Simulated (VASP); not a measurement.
# Cd2SnO3 (P-6m2) in VASP: a series of runs, part 2 of 2

VASP 6.6.1.

## Step 3: Single point, PBE

This run uses another cell than the first one, of 16.71 Å³/atom.

INCAR reads:

```
ALGO = Normal
EDIFF = 1E-7
ENCUT = 520
GGA = PE
ISIF = 2
ISMEAR = 0
LASPH = True
LCHARG = False
LREAL = False
LWAVE = False
NBANDS = 37
NELM = 100
PREC = Accurate
SIGMA = 0.1
```

KPOINTS reads:

```
k-points
0
Gamma
  12 12 6
```

POSCAR reads:

```
Cd2SnO3
1.0
    3.7866992438      0.0000000000      0.0000000000
   -1.8933496219      3.2793777416      0.0000000000
    0.0000000000      0.0000000000      8.0719978940
Cd Sn O
2 1 3
Direct
    0.6666666667      0.3333333333      0.3277949095
    0.6666666667      0.3333333333      0.6722050905
    0.0000000000      0.0000000000      0.0000000000
    0.0000000000      0.0000000000      0.5000000000
    0.3333333333      0.6666666667      0.0000000000
    0.3333333333      0.6666666667      0.5000000000
```

Potentials or basis: VASP PAW PBE potentials, release 64 (Cd, Sn_d, O).

Command:

```console
> cat potpaw_PBE.64/Cd/POTCAR potpaw_PBE.64/Sn_d/POTCAR potpaw_PBE.64/O/POTCAR > POTCAR
> mpirun -np 1 vasp_std > vasp.out
```

Wall time 5.2 min (1 thread of AMD EPYC 7R13 (Zen 3), shared host); peak memory 0.35 GiB.

Results (log left out):

| Quantity | Value |
| --- | --- |
| Free energy | -20.1943 eV |
| Pressure | 0.3 GPa |
| Largest force | 0.071 eV/Å |
| Band gap on the k mesh | zero (bands 28 and 29 overlap by 1.11 eV) |

Forces in eV/Å, atoms in the order of the input:
```
Cd   0.000  0.000 -0.071
Cd   0.000  0.000  0.071
Sn   0.000  0.000  0.000
O    0.000  0.000  0.000
O    0.000  0.000  0.000
O    0.000  0.000  0.000
```

Levels at points of the mesh, in eV from the Fermi level:
```tsv
k point	band 24	band 25	band 26	band 27	band 28	band 29	band 30	band 31	band 32	band 33
(0.00, 0.00, 0.00)	-3.49	-3.49	-1.01	-0.98	-0.70	-0.70	0.18	4.85	4.94	4.94
(0.50, 0.00, 0.00)	-2.95	-2.12	-1.43	-0.69	-0.17	0.48	0.49	2.26	3.74	3.88
(0.00, 0.00, 0.50)	-3.49	-3.49	-1.38	-1.00	-0.70	-0.70	1.78	2.49	4.92	4.92
(0.50, 0.00, 0.50)	-3.37	-2.10	-1.09	-0.92	-0.31	0.45	0.49	1.92	4.58	4.95
```

Caveat: spin-orbit coupling is left out, which moves the levels of the heavy elements.

## Step 4: Relaxation of cell and atoms, PBE

This run uses another cell than the first one, of 16.58 Å³/atom.

INCAR reads:

```
SYSTEM = Cd2SnO3
PREC = Accurate
ENCUT = 600
EDIFF = 1E-6
ISMEAR = 0
SIGMA = 0.1
LREAL = .FALSE.
LASPH = .TRUE.
NELM = 60
ALGO = Normal
ISIF = 3
LWAVE = .FALSE.
LCHARG = .FALSE.
GGA = PE
IBRION = 2
NSW = 100
EDIFFG = -0.01
```

KPOINTS reads:

```
Automatic mesh
0
G
  12 12 6
  0 0 0
```

POSCAR reads:

```
Cd2SnO3
1.0
    3.7834353372      0.0000000000      0.0000000000
   -1.8917176686      3.2765511155      0.0000000000
    0.0000000000      0.0000000000      8.0227117227
Cd Sn O
2 1 3
Direct
    0.6666666667      0.3333333333      0.3256340544
    0.6666666667      0.3333333333      0.6743659456
    0.0000000000      0.0000000000      0.0000000000
    0.0000000000      0.0000000000      0.5000000000
    0.3333333333      0.6666666667      0.0000000000
    0.3333333333      0.6666666667      0.5000000000
```

Potentials or basis: VASP PAW PBE potentials, release 64 (Cd, Sn_d, O).

Command:

```console
> cat potpaw_PBE.64/Cd/POTCAR potpaw_PBE.64/Sn_d/POTCAR potpaw_PBE.64/O/POTCAR > POTCAR
> mpirun -np 1 vasp_std > vasp.out
```

OUTCAR:

```text
SYSTEM = Cd2SnO3
   PREC = Accurate
   ENCUT = 600
   EDIFF = 1E-6
   ISMEAR = 0
   LREAL = .FALSE.
   LASPH = .TRUE.
   NELM = 60
   ISIF = 3
   GGA = PE
   IBRION = 2
   NSW = 100
   EDIFFG = -0.01

 ion  position               nearest neighbor table
   1  0.667  0.333  0.326-   6 2.59   4 2.59   6 2.59   4 2.59   4 2.59   6 2.59   2 2.80   3 3.41
                             3 3.41   3 3.41
   2  0.667  0.333  0.674-   6 2.59   4 2.59   6 2.59   4 2.59   4 2.59   6 2.59   1 2.80   3 3.41
                             3 3.41   3 3.41
   3  0.000  0.000  0.000-   5 2.18   5 2.18   5 2.18   1 3.41   2 3.41   2 3.41   1 3.41   2 3.41
                             1 3.41
   4  0.000  0.000  0.500-   1 2.59   2 2.59   1 2.59   2 2.59   1 2.59   2 2.59
   5  0.333  0.667  0.000-   3 2.18   3 2.18   3 2.18
   6  0.333  0.667  0.500-   1 2.59   2 2.59   1 2.59   2 2.59   1 2.59   2 2.59

  LATTYP: Found a hexagonal cell.
 ALAT       =     3.7834353372
 C/A-ratio  =     2.1204833723

  Lattice vectors:

 A1 = (   3.7834353372,   0.0000000000,   0.0000000000)
 A2 = (  -1.8917176686,   3.2765511155,   0.0000000000)
 A3 = (   0.0000000000,   0.0000000000,   8.0227117227)

[... 189 lines left out ...]
  --------------------------------------------------------------------------------------
  -------------------------------------------------------------------------------------
  Total        0.2621940      0.2621940      0.2002106      0.0000000      0.0000000      0.0000000
  in kB        4.2238531      4.2238531      3.2253222      0.0000000      0.0000000      0.0000000
  external PRESSURE =       3.8910095 kB  Pullay stress =       0.0000000 kB
[... 187 lines left out ...]
--------------------------------------- Ionic step        6  -------------------------------------------

 number of electron      56.0000007 magnetization

 Free energy of the ion-electron system (eV)
  ---------------------------------------------------
  ext. energy  EPLUGINS =         0.00000000
  ---------------------------------------------------
  free energy    TOTEN  =       -20.19667398 eV

  energy without entropy =      -20.17355414  energy(sigma->0) =      -20.18511406

 E-fermi :   3.4630     XC(G=0): -10.5021

 val. band max:        3.4610001353   @ k =   0.2500   0.2500   0.0000
 cond. band min:       3.4788141480   @ k =   0.2500   0.0833   0.0000
 fundamental gap:      0.0178140127
 Fermi energy:         3.4629568226

 k-point     1 :       0.0000    0.0000    0.0000
  band No.  band energies     occupation
      1     -18.2133      2.00000
      2     -18.0365      2.00000
      3     -18.0365      2.00000
      4     -17.9454      2.00000
      5     -17.9454      2.00000
      6     -15.2917      2.00000
[... 853 lines left out ...]
     32       6.7391      0.00000
     33       8.8759      0.00000

 [... further k-points ...]

------------------------ aborting loop because EDIFF is reached ----------------------------------------

  FORCE on cell =-STRESS in cart. coord.  units (eV):
  Direction    XX          YY          ZZ          XY          YZ          ZX
  --------------------------------------------------------------------------------------
  -------------------------------------------------------------------------------------
  Total       -0.0134178     -0.0134178      0.0434428      0.0000000      0.0000000      0.0000000
  in kB       -0.2144396     -0.2144396      0.6942898      0.0000000      0.0000000      0.0000000
  external PRESSURE =       0.0884702 kB  Pullay stress =       0.0000000 kB
[... 21 lines left out ...]
  FREE ENERGIE OF THE ION-ELECTRON SYSTEM (eV)
  ---------------------------------------------------
  free  energy   TOTEN  =       -20.1966739753 eV

  energy  without entropy=      -20.1735541359  energy(sigma->0) =      -20.18511406

 reached required accuracy - stopping structural energy minimisation
```

It took 13 min on 1 thread of AMD EPYC 7R13 (Zen 3), shared host; peak memory 0.41 GiB.

What came out:

```
Free energy                           : -20.1967 eV
Relaxed volume                        : 16.71 Å³/atom
Relaxed cell                          : a = 3.791 Å, b = 3.791 Å, c = 8.055 Å, α = 90.00°, β = 90.00°, γ = 120.00°
Space group after relaxing (to 0.1 Å) : P-6m2 (No. 187)
Energy gained by relaxing             : 0.2 meV/atom
Ionic steps                           : 6
Pressure after relaxing               : 0.0 GPa
Largest force after relaxing          : 0.003 eV/Å
Band gap on the k mesh                : zero (bands 28 and 29 overlap by 1.09 eV)
```

Forces on the atoms (eV/Å):
```
Cd   0.000  0.000 -0.003
Cd   0.000  0.000  0.003
Sn   0.000  0.000  0.000
O    0.000  0.000  0.000
O    0.000  0.000  0.000
O    0.000  0.000  0.000
```

Step by step:
```tsv
step	energy change (eV)	largest force (eV/Å)	pressure (GPa)	volume (Å³)
1	0.0000	0.0231	0.39	99.45
2	-0.0007	0.0472	-0.02	100.04
3	-0.0007	0.0466	-0.02	100.04
4	-0.0009	0.0300	-0.03	100.09
5	-0.0011	0.0056	0.01	100.21
6	-0.0012	0.0031	0.01	100.25
```

Final structure:
```yaml
crystal:
  lattice:
    - [3.79093, 0.00000, 0.00000]
    - [-1.89546, 3.28304, 0.00000]
    - [0.00000, 0.00000, 8.05501]
  atoms:
    - { symbol: Cd, position: [0.66667, 0.33333, 0.32675] }
    - { symbol: Cd, position: [0.66667, 0.33333, 0.67325] }
    - { symbol: Sn, position: [0.00000, 0.00000, 0.00000] }
    - { symbol: O, position: [0.00000, 0.00000, 0.50000] }
    - { symbol: O, position: [0.33333, 0.66667, 0.00000] }
    - { symbol: O, position: [0.33333, 0.66667, 0.50000] }
```

Levels at points of the mesh, in eV from the Fermi level:
```
           k point  band 26  band 27  band 28  band 29  band 30  band 31
(0.00, 0.00, 0.00)    -1.00    -0.96    -0.69    -0.69     0.19     4.88
(0.50, 0.00, 0.00)    -1.44    -0.68    -0.17     0.47     0.50     2.26
(0.00, 0.00, 0.50)    -1.37    -0.99    -0.69    -0.69     1.81     2.50
(0.50, 0.00, 0.50)    -1.10    -0.91    -0.31     0.45     0.50     1.92
```

Caveat: spin-orbit coupling is left out, which moves the levels of the heavy elements.

## Step 5: The runs side by side

| task | cell | k mesh | cutoff (eV) | gap on the mesh (eV) | pressure (GPa) | relaxed volume (Å³/atom) | largest force (eV/Å) |
| --- | --- | --- | --- | --- | --- | --- | --- |
| relaxation of cell and atoms | relaxed from a = 4.093, b = 4.093, c = 8.261 Å, angles 90.0, 90.0, 120.0°, 6 atoms, atomic positions A | 6 × 6 × 2 | 600 | none | 0.0 | 16.50 | 0.02 |
| single point | a = 3.787, b = 3.787, c = 8.072 Å, angles 90.0, 90.0, 120.0°, 6 atoms, atomic positions B | 12 × 12 × 6 | 520 | none | 0.3 | - | 0.07 |
| relaxation of cell and atoms | relaxed from a = 3.783, b = 3.783, c = 8.023 Å, angles 90.0, 90.0, 120.0°, 6 atoms, atomic positions C | 12 × 12 × 6 | 600 | none | 0.0 | 16.71 | - |

Alike in all rows: level PBE; potentials or basis VASP PAW PBE potentials, release 64 (Cd, Sn_d, O); no spin polarisation; smearing gaussian 0.1 eV.

Caveats: some runs use coarse meshes; spin-orbit coupling is left out, which moves the levels of the heavy elements; the volume moved by over 15 % at a fixed basis, so the end points are rough (at least some runs).

Total energies depend on the potentials used, so only differences within one code and one set of settings carry meaning.

The gap in the log of VASP goes by the Fermi energy; the results here count the filled bands.